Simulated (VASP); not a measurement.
Here is a VASP 6.6.1 calculation.

Contents of INCAR:

```
  ALGO = Fast
  EDIFF = 1E-6
  ENCUT = 520
  GGA = CA
  ISIF = 2
  ISMEAR = 0
  LASPH = T
  LCHARG = F
  LREAL = F
  LWAVE = F
  NBANDS = 11
  NELM = 100
  PREC = Accurate
  SIGMA = 0.15
```

Contents of KPOINTS:

```
k-points
0
Gamma
  24 24 24
```

File POSCAR:

```
Ni
1.0
    0.0000000000      1.7455396617      1.7455396617
    1.7455396617      0.0000000000      1.7455396617
    1.7455396617      1.7455396617      0.0000000000
Ni
1
Direct
    0.0000000000      0.0000000000      0.0000000000
```

Potentials or basis: VASP PAW LDA potentials, release 64 (Ni).

Run with:

```sh
$ cat potpaw_LDA.64/Ni/POTCAR > POTCAR
$ mpirun -np 1 vasp_std > vasp.out
```

(1) Predict the band gap on the k mesh.

(2) Estimate the pressure.

Answers

(1) zero (band 5 reaches 9.37 eV, above the bottom of band 6 at 8.39 eV).

(2) -13.6 GPa.

Caveat: the run has no spin polarisation.

Time and hardware: the LDA single point behind this took 39 s on one MPI rank of Intel Xeon Platinum 8259CL (Skylake/Cascade Lake). The host was shared, so the time is rough.
